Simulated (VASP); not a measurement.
A run of VASP 6.6.1 is set up as follows.

Contents of INCAR:

```
PREC = Accurate ; ENCUT = 520
EDIFF = 1E-6 ; ISMEAR = -1
SIGMA = 0.02 ; LREAL = False
LASPH = True ; NELM = 120
ALGO = Normal ; ISIF = 2
LWAVE = False ; LCHARG = False
GGA = PE ; NBANDS = 51
GGA_COMPAT = False ; NELMDL = -8
```

Contents of KPOINTS:

```
Automatic mesh
0
Gamma
  2 2 1
```

The input POSCAR:

```
C
1.0
    7.3980000000      0.0000000000      0.0000000000
   -3.6990000000      6.4068560000      0.0000000000
    0.0000000000      0.0000000000     12.0000000000
C
18
Direct
   -0.0001478685     -0.0005931146      0.0846083333
    0.2245595667      0.1150018043      0.0848333333
    0.0028633220      0.3324095313      0.0875000000
    0.2287688521      0.4459129408      0.0859083333
    0.0139673840      0.6702975687      0.0868083333
    0.2318346421      0.7831610387      0.0873083333
    0.3345396131      0.0017637356      0.0874416667
    0.5550691928      0.1145179476      0.0879083333
    0.3398395372      0.3352346299      0.0840250000
    0.5608823590      0.4482853993      0.0878833333
    0.3396442879      0.6703131770      0.0863916667
    0.5606789651      0.7810227044      0.0937166667
    0.6721433712      0.0060872291      0.0955666667
    0.8897808670      0.1148145050      0.0871750000
    0.6746928065      0.3360306522      0.0850083333
    0.8928526193      0.4456944248      0.0893416667
    0.6770193345      0.6733411833      0.0893750000
    0.8958771071      0.7809134465      0.0919500000
```

Potentials or basis: VASP PAW PBE potentials, release 64 (C).

The run is started by

```console
$ cat potpaw_PBE.64/C/POTCAR > POTCAR
$ mpirun -np 1 vasp_std > vasp.out
```

**Question.** Estimate the largest force.

**Answer.** 2.236 eV/Å.

Forces on the atoms (eV/Å):
```
C    1.037  1.380  0.516
C   -0.443 -1.041 -0.132
C    0.936  1.378 -0.129
C   -1.477  0.407 -0.141
C   -2.103 -0.531  0.542
C   -0.864 -0.677 -0.069
C    0.612  1.004 -0.106
C    1.170  0.088  0.336
C    0.113  0.455  0.305
C    0.487  0.395 -0.470
C    1.304 -0.749  0.464
C    0.083  0.726 -0.419
C   -0.853 -1.116 -0.801
C    0.642 -0.878  0.371
C   -1.511  0.102  0.506
C    0.982  0.789 -0.447
C   -0.735 -1.545  0.511
C    0.622 -0.187 -0.836
```

Caveat: the k points lie up to 0.49 Å⁻¹ apart; there is no dipole correction, which matters where the two faces differ.

The PBE single point behind this (18 atoms in its input) needed 4.1 min on one MPI rank of Intel Xeon (Emerald Rapids). The host was shared with other jobs.
